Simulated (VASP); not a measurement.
**Zr2Ge: single point with PBE**

Zr2Ge:

```
Zr Ge
1.0
     2.57432   -4.15961    0.00000
     2.57432    4.15961    0.00000
     0.00000    0.00000    4.48899
Zr Ge
2 1
Direct
  0.64700 0.64700 0.00000
  0.35300 0.35300 0.00000
  0.00000 0.00000 0.50000
```

The cell was generated, and may not be a known phase.

```json
{
  "Program": "VASP 6.6.1",
  "Task": "single point",
  "Functional": "PBE",
  "Potentials or basis": "VASP PAW PBE potentials, release 64 (Zr_sv, Ge_d)",
  "Cutoff": "620 eV",
  "k mesh": "4 × 4 × 4",
  "Occupations": "gaussian, width 0.1 eV",
  "Spin": "no spin polarisation"
}
```

```
Pressure               : 88.7 GPa
Largest force          : 110.846 eV/Å
Band gap on the k mesh : zero (bands 19 and 20 overlap by 0.46 eV)
```

Forces in eV/Å, atoms in the order of the input:
```
Zr   110.846    0.000    0.000
Zr  -110.846    0.000    0.000
Ge     0.000    0.000    0.000
```

Stress tensor (GPa, compression positive):
```
276.23   0.00   0.00
  0.00  -4.53   0.00
  0.00   0.00  -5.73
```

Levels at points of the mesh, in eV from the Fermi level:
| k point | band 16 | band 17 | band 18 | band 19 | band 20 | band 21 | band 22 | band 23 |
| --- | --- | --- | --- | --- | --- | --- | --- | --- |
| (0.00, 0.00, 0.00) | -2.45 | -1.51 | -0.86 | -0.24 | 0.42 | 1.90 | 3.23 | 3.70 |
| (0.50, 0.00, 0.00) | -1.01 | -0.98 | -0.60 | 0.02 | 0.47 | 0.54 | 2.17 | 2.78 |
| (0.50, 0.50, 0.00) | -2.39 | -2.32 | -0.67 | -0.08 | 0.29 | 0.55 | 3.65 | 4.62 |
| (0.00, 0.00, 0.50) | -1.54 | -1.12 | -0.37 | -0.31 | -0.03 | 0.56 | 1.89 | 3.30 |
| (0.50, 0.00, 0.50) | -1.45 | -1.07 | -0.55 | -0.35 | -0.13 | 0.31 | 1.13 | 3.85 |
| (0.50, 0.50, 0.50) | -1.93 | -1.37 | -0.75 | -0.16 | 0.15 | 1.08 | 2.21 | 2.76 |

It took 56 s on 4 MPI ranks on Intel(R) Xeon(R) Platinum 8488C (Sapphire Rapids) (shared host), peak memory 0.3 GiB a rank.

Caveat: atoms lie so close that the PAW spheres overlap strongly, which falsifies energies and pressures; the stress differs along the axes, from -6 to 276 GPa; forces of over 1 eV/Å act on the atoms, so gaps and moduli don't describe the material at rest.
